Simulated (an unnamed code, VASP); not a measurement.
**Two plane-wave programs on Br**

INCAR

```
SYSTEM = Br
PREC = Accurate
ENCUT = 520
EDIFF = 1E-7
ISMEAR = 0
SIGMA = 0.1
LREAL = .False.
LASPH = .True.
NELM = 100
ALGO = Fast
ISIF = 2
LWAVE = .False.
LCHARG = .False.
GGA = PE
NBANDS = 14
```

KPOINTS

```
regular mesh
0
Gamma
  16 12 6
  0 0 0
```

Contents of POSCAR:

```
Br
1.0
    2.6171676772      0.0000000000      0.0000000000
    0.0000000000      3.4022432874      0.0000000000
    0.0000000000      0.0000000000      8.8766629544
Br
2
Direct
    0.0000000000      0.0000000000      0.0000000000
    0.5000000000      0.5000000000      0.5000000000
```

Input for the unnamed code:

```yaml
crystal:
  lattice:
    - [2.6171676772, 0.0, 0.0]
    - [0.0, 3.4022432874, 0.0]
    - [0.0, 0.0, 8.8766629544]
  atoms:
    - { symbol: Br, position: [0.0, 0.0, 0.0] }
    - { symbol: Br, position: [0.5, 0.5, 0.5] }
basis:
  ecutwfc: 420
kpoints:
  mp_grid: { grid: [16, 12, 6] }
hamiltonian:
  xc: pbe
scf:
  occupations: { method: gaussian, width: 0.1 }
output:
  forces: true
  stress: true
  eigenvalues: true
```

Alike in both runs: task single point; functional PBE; k mesh 16 × 12 × 6; occupations gaussian, width 0.1 eV; no spin polarisation.

```csv
,VASP,unnamed code
version,VASP 6.6.1,unnamed code
potentials or method,"VASP PAW PBE potentials, release 64 (Br)","scalar-relativistic, plane waves, PAW"
plane-wave cutoff (eV),520,420
valence electrons in the cell,14,14
```

```tsv
	VASP	unnamed code	unnamed code less VASP
gap on the k mesh at the Fermi level (eV)	none	none	-
pressure (GPa)	-0.1	-0.1	0.00
traceless stress, the component that is largest in VASP (GPa)	-0.69	-0.70	-0.003
```

A gap of «none» marks a metal or a gap that the smearing closes.
